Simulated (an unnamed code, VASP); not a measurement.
## Li2O in VASP and in the unnamed code

```xyz
3
Lattice="0.0000 2.3029 2.3029 2.3029 0.0000 2.3029 2.3029 2.3029 0.0000" Properties=species:S:1:pos:R:3 pbc="T T T"
Li    1.1275    1.1515    1.1515
Li    3.4304    3.4544    3.4544
O     0.0208    0.0000    0.0000
```

Change from the starting cell: mode 4 frozen in at -0.023 Å, equal normal strain along x, y and z +0.0250.

Alike in both runs: task single point; functional LDA; k mesh 10 × 10 × 10; occupations gaussian, width 0.05 eV; no spin polarisation.

```csv
,VASP,unnamed code
version,VASP 6.6.1,unnamed code
potentials or method,"VASP PAW LDA potentials, release 64 (Li_sv, O), cutoff 750 eV","scalar-relativistic, plane waves, PAW"
valence electrons in the cell,12,12
```

VASP gave:

| Property | Result |
| --- | --- |
| gap on the k mesh at the Fermi level (eV) | 4.81 |
| least direct gap on the mesh (eV) | 5.31 |
| pressure (GPa) | -6.2 |
| rms of the force components (eV/Å) | 0.088 |

Question: Estimate the unnamed code's values.

Answer: gap on the k mesh at the Fermi level (eV): 4.82; least direct gap on the mesh (eV): 5.30; pressure (GPa): -5.9; rms of the force components (eV/Å): 0.086.

LDA's correlation is that of Perdew and Zunger in VASP and of Perdew and Wang (1992) in the unnamed code. Atom by atom the forces differ by 0.001 eV/Å (rms over components).

Run times:

- unnamed code: 4.8 s of wall time on 1 thread of an Arm Neoverse N1, started by `dft run input.yaml --threads 1 --pin off --max-ram 2048MiB --backend cpu --events-out ev --progress --plain --runs-dir out`.

Each time is that of a single run on a shared host, so it is rough. A time includes anything else that the run computed. The unnamed code was a development build. These times show the scale of the cost.
